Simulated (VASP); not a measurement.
Wanted: the native input for a VASP 6.6.1 run.

- Task: single point
- Functional: PBE
- Potentials or basis: VASP PAW PBE potentials, release 64 (Sn_d, Pb_d, O)
- Cutoff: 520 eV
- k mesh: 8 × 8 × 2
- Occupations: gaussian, width 0.02 eV
- Spin: no spin polarisation
- Dipole correction: no
- Further INCAR settings: ALGO = Normal; EDIFF = 1e-06; NBANDS = 72

The structure of Sn2PbO3 lies in POSCAR:

```
Sn2PbO3
1.0
    3.9197040199      0.0000000000      0.0000000000
    0.0000000000      3.9197040199      0.0000000000
    0.0000000000      0.0000000000     15.6607642902
Sn Pb O
4 2 6
Direct
    0.0000000000      0.0000000000      0.0814300419
    0.5000000000      0.5000000000      0.2530806843
    0.5000000000      0.5000000000      0.5946107872
    0.5000000000      0.5000000000      0.9353580806
    0.0000000000      0.0000000000      0.4050170977
    0.0000000000      0.0000000000      0.7467280819
    0.0000000000      0.5000000000      0.0052047343
    0.0000000000      0.5000000000      0.3225319540
    0.0000000000      0.5000000000      0.6641509248
    0.5000000000      0.0000000000      0.0052047343
    0.5000000000      0.0000000000      0.3225319540
    0.5000000000      0.0000000000      0.6641509248
```

The input as run:

INCAR

```
PREC = Accurate
ENCUT = 520
EDIFF = 1E-6
ISMEAR = 0
SIGMA = 0.02
LREAL = False
LASPH = True
NELM = 60
ALGO = Normal
ISIF = 2
LWAVE = False
LCHARG = True
GGA = PE
LVHAR = True
NBANDS = 72
KPAR = 2
```

KPOINTS

```
Automatic mesh
0
Gamma
  8 8 2
```

Potentials or basis: VASP PAW PBE potentials, release 64 (Sn_d, Pb_d, O).

Command:

```sh
$ cat potpaw_PBE.64/Sn_d/POTCAR potpaw_PBE.64/Pb_d/POTCAR potpaw_PBE.64/O/POTCAR > POTCAR
$ mpirun -np 2 vasp_std > vasp.out
```

Results of the run:

The pressure is 0.1 GPa, the largest force is 0.077 eV/Å and the band gap on the k mesh is 0.85 eV (least direct gap 1.53 eV).

Caveat: spin-orbit coupling is left out, which moves the levels of the heavy elements.

It took 4.4 min on 2 MPI ranks on Intel(R) Xeon(R) Platinum 8488C (Sapphire Rapids), with other jobs on the host, peak memory 0.57 GiB a rank.
